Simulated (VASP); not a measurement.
ZnH12Cl2O6, 21 atoms in the cell. The cell holds a disordered packing, 21 atoms: a = 6.266 Å, b = 6.266 Å, c = 6.266 Å, α = 90.00°, β = 90.00°, γ = 90.00°. 

- Program: VASP 6.6.1
- Task: single point
- Functional: PBE
- Dispersion: D3(BJ)
- Potentials or basis: VASP PAW PBE potentials, release 64 (O, H, Zn, Cl)
- Cutoff: 520 eV
- k mesh: 1 × 1 × 1
- Occupations: fermi-dirac, width 0.05 eV
- Spin: no spin polarisation
- Dipole correction: no
- Further INCAR settings: ALGO = Normal; EDIFF = 1e-06; NBANDS = 53

Potentials or basis: VASP PAW PBE potentials, release 64 (O, H, Zn, Cl).

Run with:

```console
$ cat potpaw_PBE.64/O/POTCAR potpaw_PBE.64/H/POTCAR potpaw_PBE.64/Zn/POTCAR potpaw_PBE.64/Cl/POTCAR > POTCAR
$ mpirun -np 1 vasp_gam > vasp.out
```

Hardware: 1 thread of Intel Xeon 8259CL, on a shared host.

**Question.** Estimate the wall time of this run.

**Answer.** It took 32 s on 1 thread of Intel Xeon 8259CL, with other jobs on the host, peak memory 0.32 GiB. Counts: scf iterations 16, k points 1.
